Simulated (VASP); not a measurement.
Crystal: BAs.

```
B As
1.0
     0.00000    2.38850    2.38850
     2.38850    0.00000    2.38850
     2.38850    2.38850    0.00000
B As
1 1
Direct
  0.00000 0.00000 0.00000
  0.25000 0.25000 0.25000
```

* Program: VASP 6.6.1
* Task: relaxation of cell and atoms
* Functional: LDA
* Potentials or basis: VASP PAW LDA potentials, release 64 (B, As)
* Cutoff: 500 eV
* k mesh: 10 × 10 × 10
* Occupations: gaussian, width 0.02 eV
* Spin: no spin polarisation

At the start: pressure -3.1 GPa; volume 13.63 Å³/atom.

Task: How do energy, volume and symmetry change on relaxing?

Result: Over 3 steps the energy falls by 2.9 meV/atom and the volume is 13.33 Å³/atom (-2.2 %); space group F-43m (No. 216, to 0.1 Å) before and after.

Step by step:
| step | energy change (eV) | largest force (eV/Å) | pressure (GPa) | volume (Å³) |
| --- | --- | --- | --- | --- |
| 1 | 0.0000 | 0.0000 | -3.08 | 27.25 |
| 2 | -0.0025 | 0.0000 | 2.49 | 26.23 |
| 3 | -0.0058 | 0.0000 | -0.01 | 26.66 |

Final structure:
```
B As
1.0
     0.00000    2.37120    2.37120
     2.37120    0.00000    2.37120
     2.37120    2.37120    0.00000
B As
1 1
Cartesian
  0.0000 0.0000 0.0000
  1.1856 1.1856 1.1856
```

Cost: the LDA cell relaxation behind this (2 atoms in its input) took 41 s of wall time on one MPI rank of Intel Xeon 8481C. The command was `mpirun -np 1 vasp_std > vasp.out`. The host was shared with other jobs.
